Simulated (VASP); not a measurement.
# H14CO8 in VASP: notebook, part 2 of 2

VASP 6.6.1. The steps go on from the part before.

## Step 3: Single point, PBE

Contents of INCAR:

```
SYSTEM = H14CO8
PREC = Accurate ; ENCUT = 520
EDIFF = 1E-6 ; ISMEAR = -1
SIGMA = 0.02 ; LREAL = .FALSE.
LASPH = .TRUE. ; NELM = 120
ALGO = Normal ; ISIF = 2
LWAVE = .FALSE. ; LCHARG = .FALSE.
GGA = PE ; NBANDS = 50
GGA_COMPAT = .FALSE.
```

Contents of KPOINTS:

```
regular mesh
0
G
  1 1 1
  0 0 0
```

Contents of POSCAR:

```
H14CO8
1.0
    6.4416880000      0.0000000000      0.0000000000
    0.0000000000      6.4416880000      0.0000000000
    0.0000000000      0.0000000000      6.4416880000
O H C
8 14 1
Direct
    0.8337410939      0.7971357818      0.8207941769
    0.6535088318      0.3036160708      0.9599657729
    0.1869230550      0.4054527323      0.6627610651
    0.4076415995      0.6103990134      0.0530916741
    0.8408199838     -0.0050607853      0.2406201604
    0.1172673995      0.6917286277      0.3466327460
    0.3395849038      0.0855365861      0.3176807073
    0.5688881548      0.0381577003      0.5790562970
    0.7498810871      0.8542170934      0.7075319388
    0.8051616284      0.6499849108      0.8094927913
    0.5852348018      0.2014223601      0.8762144332
    0.7032473476      0.2162631906      1.0728864857
    0.2248168492      0.5105183610      0.7675162162
    0.1513423190      0.2771789009      0.7416534300
    0.4688988352      0.7346055879     -0.0104786199
    0.4976645873      0.4915637019      0.0065821257
    0.8126907109     -0.0852882040      0.1058883945
    0.9125558394     -0.0933606222      0.3381256590
    0.1780744426      0.6598736232      0.2109695471
    0.1216296101      0.5528985570      0.3993828947
    0.3061930351     -0.0577643624      0.3573907957
    0.5768053343      0.3045475037      0.4228239555
    0.4892040720      0.1458779127      0.4395742234
```

Potentials or basis: VASP PAW PBE potentials, release 64 (O, H, C).

Run with:

```sh
cat potpaw_PBE.64/O/POTCAR potpaw_PBE.64/H/POTCAR potpaw_PBE.64/C/POTCAR > POTCAR
mpirun -np 1 vasp_gam > vasp.out
```

Run time: 22 s. Hardware: 1 thread of Intel Xeon 8481C, shared host; peak memory 0.3 GiB.

Results (log left out):

| Item | Value |
| --- | --- |
| Free energy | -116.9783 eV |
| Pressure | 0.0 GPa |
| Largest force | 3.644 eV/Å |

Forces on the atoms (eV/Å):
```
O   -0.262  0.026  0.077
O    0.278  0.215  0.236
O   -0.147 -0.734  0.665
O   -0.072  0.435 -0.697
O   -1.170  0.334 -2.382
O   -0.008  0.636 -0.626
O   -0.033  0.784 -0.561
O   -1.054 -0.045 -0.042
H   -0.052  0.423 -0.031
H    0.225 -0.471  0.172
H   -0.408 -0.455 -1.168
H    0.561  0.142  0.671
H   -0.096 -0.355 -0.048
H    0.155  1.011 -0.449
H   -0.090 -0.338  0.194
H   -0.002  0.082  0.385
H    0.893  0.417  1.657
H    0.299 -0.722 -0.148
H    0.323  0.461 -0.507
H   -0.104 -0.868  1.440
H   -0.538 -0.794  0.113
H   -1.759 -1.146 -0.678
C    3.061  0.962  1.728
```

Stress tensor (GPa, compression positive):
```
 0.13 -1.27 -0.59
-1.27 -0.45 -0.80
-0.59 -0.80  0.29
```

Levels at points of the mesh, in eV from the Fermi level:
| k point | band 29 | band 30 | band 31 | band 32 | band 33 | band 34 | band 35 | band 36 | band 37 | band 38 |
| --- | --- | --- | --- | --- | --- | --- | --- | --- | --- | --- |
| (0.00, 0.00, 0.00) | -1.47 | -1.22 | -1.02 | -0.70 | -0.57 | 4.03 | 4.46 | 6.51 | 7.11 | 7.54 |

Caveat: the k points lie up to 0.98 Å⁻¹ apart, too coarse for converged energies, forces and pressures.

## Step 4: Single point, PBE

Contents of INCAR:

```
ALGO     = Normal         # electronic algorithm
EDIFF    = 1E-6           # SCF threshold, eV
ENCUT    = 520            # plane-wave cutoff, eV
GGA      = PE             # functional
GGA_COMPAT= False        
ISIF     = 2              # what is computed and relaxed
ISMEAR   = -1             # smearing method
LASPH    = True           # aspherical terms in the spheres
LCHARG   = False          # write CHGCAR
LREAL    = False          # projectors in reciprocal space
LWAVE    = False          # write WAVECAR
NBANDS   = 50             # bands
NELM     = 120            # most SCF steps
PREC     = Accurate       # precision mode
SIGMA    = 0.02           # smearing width, eV
```

Contents of KPOINTS:

```
k-points
0
Gamma
  1 1 1
```

Contents of POSCAR:

```
H14CO8
1.0
    6.4416880000      0.0000000000      0.0000000000
    0.0000000000      6.4416880000      0.0000000000
    0.0000000000      0.0000000000      6.4416880000
O H C
8 14 1
Direct
    0.7718784269      0.7435318196      0.7076250821
    0.6571879917      0.2933703091      0.8921574593
    0.1358184377      0.5349839980      0.6377055207
    0.4064773084      0.6070458551     -0.0551873981
    0.7672057386     -0.0414177154      0.1492310711
    0.1855569534      0.7580776964      0.2776911890
    0.2390212007      0.1372776825      0.2964595615
    0.5093230222      0.0882843131      0.5214161257
    0.7006703833      0.8246596234      0.5987250547
    0.7319975758      0.6047483206      0.6890274723
    0.5995633443      0.2230471268      0.7650634430
    0.6484480465      0.1843150429      0.9909669639
    0.2472954294      0.5793512508      0.7214258126
    0.0183337038      0.5083294938      0.7241890635
    0.5134368507      0.6988540892     -0.1149543412
    0.4922157050      0.4764744893     -0.0319171000
    0.9036761793     -0.0229598205      0.0882687892
    0.8134669049     -0.0232392503      0.2914453479
    0.2925475434      0.7093482329      0.1738674708
    0.1793939725      0.6690016654      0.3959210691
    0.2271920031     -0.0480774604      0.3056031276
    0.3979857454      0.3606663347      0.4256337780
    0.3844644447      0.1937690866      0.4297786543
```

Run with:

```sh
cat potpaw_PBE.64/O/POTCAR potpaw_PBE.64/H/POTCAR potpaw_PBE.64/C/POTCAR > POTCAR
mpirun -np 1 vasp_gam > vasp.out
```

Wall time 31 s (1 thread of Intel Xeon (Emerald Rapids), shared host); peak memory 0.3 GiB.

Results (log left out):

```yaml
Free_energy: -117.1554 eV
Pressure: 2.4 GPa
Largest_force: 3.614 eV/Å
```

Forces on the atoms (eV/Å):
```
O   -0.200  2.311  0.037
O   -0.469  0.599 -1.888
O   -0.656 -0.744 -2.493
O    0.505  0.096  0.432
O    0.338  0.262  0.225
O    0.788  1.195 -1.880
O    0.606 -1.505  1.225
O    1.429 -1.774  1.820
H    0.085 -0.290  0.397
H   -0.558 -1.839 -0.455
H    0.315  0.405  0.336
H    0.418 -1.318  1.496
H    1.282  0.389  1.852
H   -0.323  0.093  0.515
H    0.033  0.200  0.300
H   -0.341  0.297 -0.423
H    0.119 -0.237 -0.812
H   -0.592  0.056  0.480
H   -0.480 -0.273  0.048
H   -0.297 -1.099  1.651
H   -0.270  0.857 -0.286
H    0.016  1.162  0.366
C   -1.748  1.157 -2.944
```

Stress tensor (GPa, compression positive):
```
 1.92 -0.63  0.51
-0.63  3.19 -0.59
 0.51 -0.59  2.01
```

Levels at points of the mesh, in eV from the Fermi level:
```csv
k point,band 31,band 32,band 33,band 34,band 35,band 36
"(0.00, 0.00, 0.00)",-0.89,-0.64,-0.48,4.46,5.15,6.98
```

Caveat: the k points lie up to 0.98 Å⁻¹ apart, too coarse for converged energies, forces and pressures.

## Step 5: Single point, PBE

INCAR is that of step 4.

KPOINTS is that of step 4.

Contents of POSCAR:

```
H14CO8
1.0
    6.4416880000      0.0000000000      0.0000000000
    0.0000000000      6.4416880000      0.0000000000
    0.0000000000      0.0000000000      6.4416880000
O H C
8 14 1
Direct
    0.8107967974      0.7379742701      0.7738344359
    0.7338293938      0.3539755418      0.9072156242
    0.1553940520      0.4602675572      0.6979537041
    0.3935303914      0.5741662744      0.0151668320
    0.8199403635     -0.0038343987      0.1369827288
    0.1759942425      0.7132602510      0.3990413693
    0.3583222286      0.0577333146      0.3473934161
    0.5164329598      0.0389959899      0.6603548635
    0.6929394904      0.8209028441      0.7198734245
    0.7577361710      0.5994236293      0.8045096254
    0.6514131079      0.2511919236      0.8216324665
    0.7845924857      0.2568426164      1.0157586024
    0.2197715878      0.5183889689      0.8208562725
    0.0070633660      0.4452249162      0.7396974209
    0.4557966794      0.7125306286      0.0071875571
    0.5083139699      0.4714757995      0.0027011553
    0.8126286154     -0.1200306504      0.0215160995
    0.9509463979     -0.0205536189      0.2081442007
    0.2361182348      0.6124481658      0.3063327500
    0.1698467855      0.6333122623      0.5358067637
    0.2922060180     -0.0929725252      0.3880194135
    0.5608312604      0.2763561352      0.4865029166
    0.4675948292      0.1260383924      0.4903062675
```

Run with:

```sh
cat potpaw_PBE.64/O/POTCAR potpaw_PBE.64/H/POTCAR potpaw_PBE.64/C/POTCAR > POTCAR
mpirun -np 1 vasp_gam > vasp.out
```

It took 29 s on 1 thread of Intel Xeon (Emerald Rapids), shared host; peak memory 0.3 GiB.

The run converged. Its results:

```
Free energy   : -117.6257 eV
Pressure      : 0.2 GPa
Largest force : 5.550 eV/Å
```

Forces in eV/Å, atoms in the order of the input:
```
O   -0.397  0.930  0.188
O   -0.803 -1.166 -0.365
O   -1.419 -0.594 -0.392
O   -0.229  0.255  0.435
O   -0.619 -0.992 -1.560
O    0.086  0.924  0.250
O   -1.769 -0.945 -1.746
O   -0.601 -0.254 -0.402
H    0.260 -0.133 -0.102
H   -0.108 -0.168  0.162
H    0.364  0.297  0.088
H    0.288 -0.222  0.132
H    0.765  0.253  0.915
H    0.878 -0.085 -0.354
H   -0.005 -0.320 -0.006
H    0.138  0.389 -0.050
H    0.534  1.488  1.257
H    0.263 -0.355  0.078
H    0.388 -0.276 -0.870
H   -0.288 -0.018  0.033
H   -0.245 -0.227 -0.219
H   -1.198 -0.204 -1.339
C    3.719  1.425  3.865
```

Stress tensor (GPa, compression positive):
```
 0.48 -0.71  0.47
-0.71 -1.03 -0.65
 0.47 -0.65  1.11
```

Levels at points of the mesh, in eV from the Fermi level:
| k point | band 31 | band 32 | band 33 | band 34 | band 35 | band 36 |
| --- | --- | --- | --- | --- | --- | --- |
| (0.00, 0.00, 0.00) | -1.04 | -0.95 | -0.55 | 4.33 | 4.76 | 6.65 |

Caveat: the k points lie up to 0.98 Å⁻¹ apart, too coarse for converged energies, forces and pressures; the atoms stand as in a frame of molecular dynamics.

## Step 6: Summary

```csv
cell,pressure (GPa),largest force (eV/Å)
"as given, atomic positions A",1.0,3.22
"as given, atomic positions B",0.0,3.64
"as given, atomic positions C",2.4,3.61
"as given, atomic positions D",0.2,5.55
```

Alike in all rows: task single point; level PBE; potentials or basis VASP PAW PBE potentials, release 64 (O, H, C); no spin polarisation; k mesh 1 × 1 × 1; cutoff (eV) 520; smearing fermi-dirac 0.02 eV.

Caveats: all runs use coarse meshes; the atoms stand as in a frame of molecular dynamics (at least some runs).

Total energies depend on the potentials used, so only differences within one code and one set of settings carry meaning.
